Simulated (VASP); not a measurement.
# Si (I4_1/amd) in VASP: notebook, part 2 of 2

VASP 6.6.1. Earlier steps stand in the parts before.

## Step 3: Single point, r2SCAN (uniaxial z strain +1.2%)

POSCAR

```
Si
1.0
    0.0000000000      2.7221188962      2.7556009586
    2.7221188962      0.0000000000      2.7556009586
    2.7221188962      2.7221188962      0.0000000000
Si
2
Direct
    0.0000000000      0.0000000000      0.0000000000
    0.2500000000      0.2500000000      0.2500000000
```

INCAR.step1

```
PREC = Accurate
ENCUT = 520
ISMEAR = 0
SIGMA = 0.01
LREAL = F
LASPH = T
NELM = 80
NBANDS = 11
GGA = PE
ALGO = Normal
EDIFF = 1E-4
LWAVE = T
LCHARG = F
```

INCAR.step2

```
PREC = Accurate
ENCUT = 520
EDIFF = 1E-6
ISMEAR = 0
SIGMA = 0.01
LREAL = F
LASPH = T
NELM = 80
ALGO = Normal
ISIF = 2
LWAVE = F
LCHARG = F
METAGGA = R2SCAN
LMIXTAU = T
NBANDS = 11
ISTART = 1
```

KPOINTS

```
regular mesh
0
Gamma
  8 8 8
```

Potentials or basis: VASP PAW PBE potentials, release 64 (Si).

Run with:

```sh
cat potpaw_PBE.64/Si/POTCAR > POTCAR
cp INCAR.step1 INCAR
mpirun -np 1 vasp_std > vasp.out
cp INCAR.step2 INCAR
mpirun -np 1 vasp_std > vasp.out
```

Run time: 1.7 min. Hardware: 1 thread of Intel Xeon Platinum 8488C (Sapphire Rapids), shared host; peak memory 0.17 GiB.

The run converged. Its results:

| Item | Value |
| --- | --- |
| Free energy | -17.5432 eV |
| Pressure | -1.4 GPa |
| Band gap on the k mesh | 0.77 eV, indirect (least direct gap 2.70 eV) |

Stress tensor (GPa, compression positive):
```
-0.94  0.00  0.00
 0.00 -0.94  0.00
 0.00  0.00 -2.27
```

Levels at points of the mesh, in eV from the valence-band top:
```
           k point  band 2  band 3  band 4  band 5  band 6  band 7
(0.00, 0.00, 0.00)   -0.09    0.00    0.00    2.70    2.70    2.75
(0.50, 0.00, 0.00)   -7.20   -1.35   -1.22    1.77    3.52    3.61
(0.50, 0.50, 0.00)   -8.17   -2.92   -2.92    0.99    0.99   10.68
(0.50, 0.00, 0.50)   -8.10   -3.02   -3.02    0.89    0.89   10.64
```

Caveat: the cell differs from its parent crystal (uniaxial z strain +1.2%); the PAW data sets were made with another functional, which shifts forces and pressure a little. A k mesh can miss the band edges.

## Step 4: Single point, HSE06 (uniaxial z strain +1.2%)

POSCAR is that of step 3.

INCAR.step1

```
SYSTEM = Si
ALGO = Normal
EDIFF = 1E-5
ENCUT = 520
GGA = PE
ISIF = 2
ISMEAR = 0
LASPH = .True.
LCHARG = .False.
LREAL = .False.
LWAVE = .True.
NBANDS = 11
NELM = 60
PREC = Accurate
SIGMA = 0.01
```

INCAR.step2

```
SYSTEM = Si
ALGO = Normal
EDIFF = 1E-6
ENCUT = 520
GGA = PE
HFSCREEN = 0.2079
ISIF = 2
ISMEAR = 0
ISTART = 1
LASPH = .True.
LCHARG = .False.
LHFCALC = .True.
LREAL = .False.
LWAVE = .False.
NBANDS = 11
NELM = 60
PREC = Accurate
PRECFOCK = Normal
SIGMA = 0.01
```

KPOINTS

```
k-points
0
Gamma
  6 6 6
  0 0 0
```

Potentials or basis: VASP PAW PBE potentials, release 64 (Si).

Run with:

```sh
cat potpaw_PBE.64/Si/POTCAR > POTCAR
cp INCAR.step1 INCAR
mpirun -np 1 vasp_std > vasp.out
cp INCAR.step2 INCAR
mpirun -np 1 vasp_std > vasp.out
```

OUTCAR:

```text
SYSTEM = Si
   EDIFF = 1E-6
   ENCUT = 520
   GGA = PE
   HFSCREEN = 0.2079
   ISIF = 2
   ISMEAR = 0
   ISTART = 1
   LASPH = .True.
   LHFCALC = .True.
   LREAL = .False.
   NELM = 60
   PREC = Accurate
   PRECFOCK = Normal

 ion  position               nearest neighbor table
   1  0.000  0.000  0.000-   2 2.37   2 2.37   2 2.37   2 2.37
   2  0.250  0.250  0.250-   1 2.37   1 2.37   1 2.37   1 2.37

  LATTYP: Found a body centered tetragonal cell.
 ALAT       =     3.8496574614
 C/A-ratio  =     1.4316083892

  Lattice vectors:

 A1 = (  -2.7221188962,   0.0000000000,   2.7556009586)
 A2 = (   2.7221188962,   0.0000000000,   2.7556009586)
 A3 = (   0.0000000000,   2.7221188962,  -2.7556009586)

Analysis of symmetry for initial positions (statically):
=====================================================================
 Subroutine PRICEL returns:
 Original cell was already a primitive cell.

 Routine SETGRP: Setting up the symmetry group for a
 body centered tetragonal supercell.

 Subroutine GETGRP returns: Found 16 space group operations
 (whereof  8 operations were pure point group operations)
 out of a pool of 16 trial point group operations.

The static configuration has the point symmetry D_2d.
 The point group associated with its full space group is D_4h.

Analysis of symmetry for dynamics (positions and initial velocities):
=====================================================================
 Subroutine PRICEL returns:
 Original cell was already a primitive cell.

 Routine SETGRP: Setting up the symmetry group for a
 body centered tetragonal supercell.

 Subroutine GETGRP returns: Found 16 space group operations
 (whereof  8 operations were pure point group operations)
 out of a pool of 16 trial point group operations.

The dynamic configuration has the point symmetry D_2d.
 The point group associated with its full space group is D_4h.

 Subroutine INISYM returns: Found 16 space group operations
 (whereof  8 operations are pure point group operations),
[... 125 lines left out ...]
   NKREDX  =     1    reduce k-point grid by
   NKREDY  =     1    reduce k-point grid by
   NKREDZ  =     1    reduce k-point grid by
   AEXX    =    0.2500 exact exchange contribution
   HFSCREEN=    0.2079 screening length (either q_TF or 0.3 A-1)
   HFSCREENC=   0.2079 screening length for correlation (either q_TF or 0.3 A-1)
   ENCUTFOCK=  -1.0 apply spherical cutoff to Coloumb kernel
   IVDW    =     0    specifies the selected vdW correction
   LEPSILON=     F    determine dielectric tensor
   LRPA    =     F    only Hartree local field effects (RPA)
 non-spin polarized calculation
 Gauss-broadening in eV      SIGMA  =   0.01
  energy-cutoff  :      520.00
  volume of cell :       40.84
 maximum number of plane-waves:      1115
 NGX is ok and might be reduce to    30
  NGX = 24; NGY = 24; NGZ = 24

 number of electron       8.0000001 magnetization

 Free energy of the ion-electron system (eV)
  ---------------------------------------------------
  ext. energy  EPLUGINS =         0.00000000
  ---------------------------------------------------
  free energy    TOTEN  =       -12.52789164 eV

  energy without entropy =      -12.52789164  energy(sigma->0) =      -12.52789164

 E-fermi :   5.3600     XC(G=0):  -7.7877

 val. band max:        5.3094626744   @ k =   0.0000   0.0000   0.0000
 cond. band min:       6.5754893143   @ k =   0.5000   0.0000   0.5000
 fundamental gap:      1.2660266399
 Fermi energy:         5.3599676278

 k-point     1 :       0.0000    0.0000    0.0000
  band No.  band energies     occupation
      1      -7.8634      2.00000
      2       5.2176      2.00000
      3       5.3095      2.00000
      4       5.3095      2.00000
      5       8.5801      0.00000
      6       8.5801      0.00000
      7       8.6246      0.00000
      8       9.3574      0.00000
      9      13.9296      0.00000
     10      13.9916      0.00000
     11      14.1650      0.00000
[... 309 lines left out ...]
 k-point    24 :       0.5000    0.0000    0.3333
  band No.  band energies     occupation
      1      -4.4900      2.00000
      2      -1.9170      2.00000
      3       1.4015      2.00000
      4       2.4988      2.00000
      5       6.9459      0.00000
      6       8.6669      0.00000
      7      13.6302      0.00000
      8      13.8994      0.00000
      9      16.9591      0.00000
     10      17.2655      0.00000
     11      18.8158      0.00000

 [... further k-points ...]
[... 5 lines left out ...]
  --------------------------------------------------------------------------------------
  -------------------------------------------------------------------------------------
  Total       -0.3169904     -0.3169904     -0.6567608      0.0000000      0.0000000      0.0000000
  in kB      -12.4364449    -12.4364449    -25.7666092      0.0000000      0.0000000      0.0000000
  external PRESSURE =     -16.8798330 kB  Pullay stress =       0.0000000 kB

 VOLUME and BASIS-vectors are now :
 -----------------------------------------------------------------------------
  energy-cutoff  :      520.00
  volume of cell :       40.84
      direct lattice vectors                 reciprocal lattice vectors
     0.000000000  2.722118896  2.755600959    -0.183680441  0.183680441  0.181448623
     2.722118896  0.000000000  2.755600959     0.183680441 -0.183680441  0.181448623
     2.722118896  2.722118896  0.000000000     0.183680441  0.183680441 -0.181448623

 POSITION                                       TOTAL-FORCE (eV/Angst)
 -----------------------------------------------------------------------------------
      0.00000      0.00000      0.00000         0.000000      0.000000      0.000000
      1.36106      1.36106      1.37780        -0.000000     -0.000000     -0.000000
 -----------------------------------------------------------------------------------
    total drift:                                0.000000      0.000000      0.000000

  FREE ENERGIE OF THE ION-ELECTRON SYSTEM (eV)
  ---------------------------------------------------
  free  energy   TOTEN  =       -12.5278916428 eV

  energy  without entropy=      -12.5278916428  energy(sigma->0) =      -12.52789164
```

OUTCAR.step1:

```text
SYSTEM = Si
   EDIFF = 1E-5
   ENCUT = 520
   GGA = PE
   ISIF = 2
   ISMEAR = 0
[... 562 lines left out ...]
      0.00000      0.00000      0.00000         0.000000      0.000000      0.000000
      1.36106      1.36106      1.37780         0.000000      0.000000     -0.000000
 -----------------------------------------------------------------------------------
    total drift:                               -0.000000     -0.000000     -0.000000

  FREE ENERGIE OF THE ION-ELECTRON SYSTEM (eV)
  ---------------------------------------------------
  free  energy   TOTEN  =       -10.8250610578 eV

  energy  without entropy=      -10.8250610578  energy(sigma->0) =      -10.82506106
```

Wall time 13 min (1 thread of Intel Xeon Platinum 8488C (Sapphire Rapids), shared host); peak memory 0.28 GiB.

What came out:

```yaml
Free_energy: -12.5279 eV
Pressure: -1.7 GPa
Band_gap_on_the_k_mesh: 1.27 eV, indirect (least direct gap 3.27 eV)
```

Levels at points of the mesh, in eV from the valence-band top:
```
           k point  band 2  band 3  band 4  band 5  band 6  band 7
(0.00, 0.00, 0.00)   -0.09    0.00    0.00    3.27    3.27    3.32
(0.50, 0.00, 0.00)   -7.64   -1.38   -1.26    2.13    4.07    4.17
(0.50, 0.50, 0.00)   -8.68   -3.04   -3.04    1.37    1.37   11.29
(0.50, 0.00, 0.50)   -8.60   -3.14   -3.14    1.27    1.27   11.24
```

Caveat: the cell differs from its parent crystal (uniaxial z strain +1.2%); the PAW data sets were made with another functional, which shifts forces and pressure a little.

## Step 5: The runs side by side

```csv
level,k mesh,smearing,grid for exact exchange (PRECFOCK),screening parameter,gap on the mesh (eV),pressure (GPa)
PBE,8 × 8 × 8,fermi-dirac 0.02 eV,-,-,0.58,0.1
r2SCAN,8 × 8 × 8,gaussian 0.01 eV,-,-,0.77,-1.4
HSE06,6 × 6 × 6,gaussian 0.01 eV,Normal,0.2079 1/Å,1.27,-1.7
```

Alike in all rows: task single point; potentials or basis VASP PAW PBE potentials, release 64 (Si); no spin polarisation; cell as given; cutoff (eV) 520.

Caveats: the PAW data sets were made with another functional, which shifts forces and pressure a little (some runs).

Total energies depend on the potentials used, so only differences within one code and one set of settings carry meaning.
